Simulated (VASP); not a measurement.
# SnTe (Fm-3m) in VASP: settings compared

Aim: see how the results for SnTe move with the level of theory and the settings. Levels: PBEsol, PBE. Tasks: relaxation of cell and atoms.

All numbers are computed with VASP 6.6.1; they aren't measurements. Logs are shortened: lines on timing, memory, paths and dates and some standing lists are left out, and cuts for length are marked.

## Step 1: The cell of the first run

Symmetry: Fm-3m, No. 225, cubic system. The conventional cell has a = 6.302 Å, b = 6.302 Å, c = 6.302 Å, α = 90.00°, β = 90.00°, γ = 90.00°. Within 4.1 Å of Sn (site symmetry m-3m) lie 6 Te at 3.15 Å. Te (site symmetry m-3m) has 6 Sn at 3.15 Å within 4.1 Å.

## Step 2: Relaxation of cell and atoms, PBEsol

INCAR

```
PREC = Accurate
ENCUT = 500
EDIFF = 1E-7
ISMEAR = 0
SIGMA = 0.01
LREAL = F
LASPH = T
NELM = 120
ALGO = Normal
ISIF = 3
LWAVE = F
LCHARG = F
GGA = PS
IBRION = 2
NSW = 80
EDIFFG = -0.01
GGA_COMPAT = F
NELMIN = 4
```

KPOINTS

```
regular mesh
0
Gamma
  6 6 6
```

POSCAR

```
SnTe
1.0
    0.0000000000      3.1508500000      3.1508500000
    3.1508500000      0.0000000000      3.1508500000
    3.1508500000      3.1508500000      0.0000000000
Sn Te
1 1
Direct
    0.0000000000      0.0000000000      0.0000000000
    0.5000000000      0.5000000000      0.5000000000
```

Potentials or basis: VASP PAW PBE potentials, release 64 (Sn_d, Te).

The run is started by

```
cat potpaw_PBE.64/Sn_d/POTCAR potpaw_PBE.64/Te/POTCAR > POTCAR
mpirun -np 1 vasp_std > vasp.out
```

OUTCAR:

```text
PREC = Accurate
   ENCUT = 500
   EDIFF = 1E-7
   ISMEAR = 0
   LREAL = F
   LASPH = T
   NELM = 120
   ISIF = 3
   GGA = PS
   IBRION = 2
   NSW = 80
   EDIFFG = -0.01
   NELMIN = 4

 ion  position               nearest neighbor table
   1  0.000  0.000  0.000-   2 3.15   2 3.15   2 3.15   2 3.15   2 3.15   2 3.15
   2  0.500  0.500  0.500-   1 3.15   1 3.15   1 3.15   1 3.15   1 3.15   1 3.15

  LATTYP: Found a face centered cubic cell.
 ALAT       =     6.3017000000

  Lattice vectors:

 A1 = (   0.0000000000,   3.1508500000,   3.1508500000)
 A2 = (   3.1508500000,   0.0000000000,   3.1508500000)
 A3 = (   3.1508500000,   3.1508500000,   0.0000000000)

Analysis of symmetry for initial positions (statically):
=====================================================================
 Subroutine PRICEL returns:
 Original cell was already a primitive cell.

 Routine SETGRP: Setting up the symmetry group for a
 face centered cubic supercell.

 Subroutine GETGRP returns: Found 48 space group operations
 (whereof 48 operations were pure point group operations)
 out of a pool of 48 trial point group operations.

The static configuration has the point symmetry O_h .

Analysis of symmetry for dynamics (positions and initial velocities):
=====================================================================
 Subroutine PRICEL returns:
 Original cell was already a primitive cell.

 Routine SETGRP: Setting up the symmetry group for a
 face centered cubic supercell.

 Subroutine GETGRP returns: Found 48 space group operations
 (whereof 48 operations were pure point group operations)
 out of a pool of 48 trial point group operations.

The dynamic configuration has the point symmetry O_h .

 Subroutine INISYM returns: Found 48 space group operations
 (whereof 48 operations are pure point group operations),
 and found     1 'primitive' translations

----------------------------------------------------------------------------------------

                                     Primitive cell

  volume of cell :      62.5624

  direct lattice vectors                    reciprocal lattice vectors
     0.000000000  3.150850000  3.150850000    -0.158687338  0.158687338  0.158687338
     3.150850000  0.000000000  3.150850000     0.158687338 -0.158687338  0.158687338
     3.150850000  3.150850000  0.000000000     0.158687338  0.158687338 -0.158687338

  length of vectors
     4.455974803  4.455974803  4.455974803     0.274854533  0.274854533  0.274854533

  position of ions in fractional coordinates (direct lattice)
     0.000000000  0.000000000  0.000000000
     0.500000000  0.500000000  0.500000000

  ion indices of the primitive-cell ions
   primitive index   ion index
                 1           1
                 2           2

----------------------------------------------------------------------------------------

 KPOINTS: regular mesh

Automatic generation of k-mesh.
 Grid dimensions read from file:
 generate k-points for:    6    6    6

 Generating k-lattice:

  Cartesian coordinates                     Fractional coordinates (reciprocal lattice)
    -0.026447890  0.026447890  0.026447890     0.166666667  0.000000000  0.000000000
     0.026447890 -0.026447890  0.026447890     0.000000000  0.166666667  0.000000000
     0.026447890  0.026447890 -0.026447890     0.000000000  0.000000000  0.166666667

  Length of vectors
     0.045809089  0.045809089  0.045809089

  Shift w.r.t. Gamma in fractional coordinates (k-lattice)
     0.000000000  0.000000000  0.000000000

 Subroutine IBZKPT returns following result:
 ===========================================

 Found     16 irreducible k-points:

 Following reciprocal coordinates:
            Coordinates               Weight
  0.000000  0.000000  0.000000      1.000000
  0.166667  0.000000  0.000000      8.000000
  0.333333  0.000000  0.000000      8.000000
  0.500000  0.000000  0.000000      4.000000
  0.166667  0.166667  0.000000      6.000000
  0.333333  0.166667  0.000000     24.000000
[... 8 lines left out ...]
 -0.333333  0.333333  0.166667     24.000000
 -0.333333  0.500000  0.166667     12.000000
   k-points           NKPTS =     16   k-points in BZ     NKDIM =     16   number of bands    NBANDS=     14
   number of dos      NEDOS =    301   number of ions     NIONS =      2
   total plane-waves  NPLWV =  32768
   dimension x,y,z NGX =    32 NGY =   32 NGZ =   32
   dimension x,y,z NGXF=    64 NGYF=   64 NGZF=   64
   ions per type =               1   1
   NGX,Y,Z   is equivalent  to a cutoff of  11.94, 11.94, 11.94 a.u.
   NGXF,Y,Z  is equivalent  to a cutoff of  23.88, 23.88, 23.88 a.u.
 SYSTEM =  unknown system
   PREC   = accura    normal or accurate (medium, high low for compatibility)
   ISTART =      0    job   : 0-new  1-cont  2-samecut
   ICHARG =      2    charge: 1-file 2-atom 10-const
   ISPIN  =      1    spin polarized calculation?
   LNONCOLLINEAR =      F non collinear calculations
   LSORBIT =      F    spin-orbit coupling
   LASPH  =      T    aspherical Exc in radial PAW
   ENCUT  =  500.0 eV  36.75 Ry    6.06 a.u.   8.12  8.12  8.12*2*pi/ulx,y,z
   NELM   =    120;   NELMIN=  4; NELMDL= -5     # of ELM steps
   EDIFF  = 0.1E-06   stopping-criterion for ELM
   LREAL  =      F    real-space projection
   EDIFFG = -.1E-01   stopping-criterion for IOM
   NSW    =     80    number of steps for IOM
   IBRION =      2    ionic relax: 0-MD 1-quasi-New 2-CG
   NFREE  =      1    steps in history (QN), initial steepest desc. (CG)
   ISIF   =      3    stress and relaxation
   ISYM   =      2    0-nonsym 1-usesym 2-fastsym
   POTIM  = 0.5000    time-step for ionic-motion
   TEBEG  =    0.0;   TEEND  =   0.0 temperature during run
   PSTRESS=    0.0 pullay stress
   NELECT =      20.0000    total number of electrons
   NUPDOWN=      -1.0000    fix difference up-down
   EMIN   =  10.00;   EMAX   =-10.00  energy-range for DOS
   EFERMI =   0.00;   METHOD = LEGACY
   ISMEAR =     0;   SIGMA  =   0.01  broadening in eV -4-tet -1-fermi 0-gaus
   EFERMI_NEDOS =   21; number of points for ismear=-14 and -15
   IALGO  =     38    algorithm
   IMIX   =      4    mixing-type and parameters
     AMIX     =   0.40;   BMIX     =  1.00
     AMIX_MAG =   1.60;   BMIX_MAG =  1.00
  volume/ion in A,a.u.               =      31.28       211.10
  Fermi-wavevector in a.u.,A,eV,Ry     =   1.119387  2.115336 17.048485  1.253028
  Thomas-Fermi vector in A             =   2.256026
   LORBIT       =      0    0 simple, 1 ext, 2 COOP (PROOUT), +10 PAW based schemes
   GGA     = PS    functional components
   LHFCALC =     F    Hartree Fock is set to
   AEXX    =    0.0000 exact exchange contribution
   IVDW    =     0    specifies the selected vdW correction
   LEPSILON=     F    determine dielectric tensor
   LRPA    =     F    only Hartree local field effects (RPA)
 conjugate gradient relaxation of ions
 non-spin polarized calculation
 Gauss-broadening in eV      SIGMA  =   0.01
  energy-cutoff  :      500.00
  volume of cell :       62.56
 maximum number of plane-waves:      1639
   NGX = 17   NGY = 17   NGZ = 17

--------------------------------------- Ionic step        1  -------------------------------------------

 number of electron      20.0000011 magnetization

 Free energy of the ion-electron system (eV)
  ---------------------------------------------------
  ext. energy  EPLUGINS =         0.00000000
  ---------------------------------------------------
  free energy    TOTEN  =        -8.34044057 eV

  energy without entropy =       -8.34044057  energy(sigma->0) =       -8.34044057

------------------------ aborting loop because EDIFF is reached ----------------------------------------

  FORCE on cell =-STRESS in cart. coord.  units (eV):
  Direction    XX          YY          ZZ          XY          YZ          ZX
  --------------------------------------------------------------------------------------
  -------------------------------------------------------------------------------------
  Total       -0.1410827     -0.1410827     -0.1410827      0.0000000      0.0000000      0.0000000
  in kB       -3.6130275     -3.6130275     -3.6130275      0.0000000      0.0000000      0.0000000
  external PRESSURE =      -3.6130275 kB  Pullay stress =       0.0000000 kB

 VOLUME and BASIS-vectors are now :
 -----------------------------------------------------------------------------
  energy-cutoff  :      500.00
  volume of cell :       62.56
      direct lattice vectors                 reciprocal lattice vectors
     0.000000000  3.150850000  3.150850000    -0.158687338  0.158687338  0.158687338
     3.150850000  0.000000000  3.150850000     0.158687338 -0.158687338  0.158687338
     3.150850000  3.150850000  0.000000000     0.158687338  0.158687338 -0.158687338
[... 37 lines left out ...]
 POSITION                                       TOTAL-FORCE (eV/Angst)
 -----------------------------------------------------------------------------------
      3.14013      6.28025      3.14013         0.000000      0.000000      0.000000
      3.14013      3.14013      3.14013         0.000000     -0.000000     -0.000000
 -----------------------------------------------------------------------------------
    total drift:                               -0.000000     -0.000000     -0.000000

  FREE ENERGIE OF THE ION-ELECTRON SYSTEM (eV)
  ---------------------------------------------------
  free  energy   TOTEN  =        -8.3408991831 eV

  energy  without entropy=       -8.3408991831  energy(sigma->0) =       -8.34089918

--------------------------------------- Ionic step        3  -------------------------------------------

 number of electron      20.0000011 magnetization

 Free energy of the ion-electron system (eV)
  ---------------------------------------------------
  ext. energy  EPLUGINS =         0.00000000
  ---------------------------------------------------
  free energy    TOTEN  =        -8.34097029 eV

  energy without entropy =       -8.34097029  energy(sigma->0) =       -8.34097029

 E-fermi :   6.9029     XC(G=0):  -9.6906

 val. band max:        6.8375774587   @ k =   0.5000   0.0000   0.0000
 cond. band min:       7.0019224732   @ k =   0.5000   0.0000   0.0000
 fundamental gap:      0.1643450145
 Fermi energy:         6.9028740191

 k-point     1 :       0.0000    0.0000    0.0000
  band No.  band energies     occupation
      1     -14.9064      2.00000
      2     -14.9064      2.00000
      3     -14.8986      2.00000
      4     -14.8986      2.00000
      5     -14.8986      2.00000
      6      -5.9818      2.00000
      7       2.2090      2.00000
      8       4.7420      2.00000
      9       4.7420      2.00000
     10       4.7420      2.00000
     11      10.2411      0.00000
     12      10.2411      0.00000
     13      10.2411      0.00000
     14      11.5980      0.00000

 k-point     2 :       0.1667    0.0000    0.0000
  band No.  band energies     occupation
      1     -14.9075      2.00000
      2     -14.9075      2.00000
      3     -14.8981      2.00000
      4     -14.8969      2.00000
      5     -14.8969      2.00000
      6      -5.7470      2.00000
      7       1.0686      2.00000
      8       4.7844      2.00000
      9       4.7844      2.00000
     10       5.4956      2.00000
[... 262 lines left out ...]
 POSITION                                       TOTAL-FORCE (eV/Angst)
 -----------------------------------------------------------------------------------
      0.00000      0.00000      0.00000        -0.000000      0.000000      0.000000
      3.14297      3.14297      3.14297         0.000000     -0.000000     -0.000000
 -----------------------------------------------------------------------------------
    total drift:                                0.000000     -0.000000     -0.000000

  FREE ENERGIE OF THE ION-ELECTRON SYSTEM (eV)
  ---------------------------------------------------
  free  energy   TOTEN  =        -8.3409702879 eV

  energy  without entropy=       -8.3409702879  energy(sigma->0) =       -8.34097029

 reached required accuracy - stopping structural energy minimisation
```

It took 22 s on 1 thread of Intel Xeon 8481C, shared host; peak memory 0.19 GiB.

What came out:

* Free energy: -8.3410 eV
* Relaxed volume: 31.05 Å³/atom
* Relaxed cell: a = 4.445 Å, b = 4.445 Å, c = 4.445 Å, α = 60.00°, β = 60.00°, γ = 60.00°
* Space group after relaxing (to 0.1 Å): Fm-3m (No. 225)
* Energy gained by relaxing: 0.3 meV/atom
* Ionic steps: 3
* Pressure after relaxing: 0.0 GPa
* Band gap on the k mesh: 0.16 eV

Step by step:
```tsv
step	energy change (eV)	largest force (eV/Å)	pressure (GPa)	volume (Å³)
1	0.0000	0.0000	-0.36	62.56
2	-0.0005	0.0000	0.13	61.93
3	-0.0005	0.0000	0.01	62.09
```

Final structure:
```xyz
2
Lattice="0.0000 3.1430 3.1430 3.1430 0.0000 3.1430 3.1430 3.1430 0.0000" Properties=species:S:1:pos:R:3 pbc="T T T"
Sn    0.0000    0.0000    0.0000
Te    3.1430    3.1430    3.1430
```

Levels at points of the mesh, in eV from the valence-band top:
| k point | band 6 | band 7 | band 8 | band 9 | band 10 | band 11 | band 12 | band 13 | band 14 |
| --- | --- | --- | --- | --- | --- | --- | --- | --- | --- |
| (0.00, 0.00, 0.00) | -12.82 | -4.63 | -2.10 | -2.10 | -2.10 | 3.40 | 3.40 | 3.40 | 4.76 |
| (0.50, 0.00, 0.00) | -11.51 | -8.35 | -1.76 | -1.76 | 0.00 | 0.16 | 0.39 | 0.39 | 7.76 |
| (0.50, 0.50, 0.00) | -11.20 | -6.45 | -5.60 | -3.73 | -3.73 | 2.13 | 5.01 | 5.01 | 6.48 |

Caveat: semilocal functionals underestimate gaps, and a narrow one can read as zero; the PAW data sets were made with another functional, which shifts forces and pressure a little; spin-orbit coupling is left out, which moves the levels of the heavy elements. A k mesh can miss the band edges.

[end of part 1 of 2]
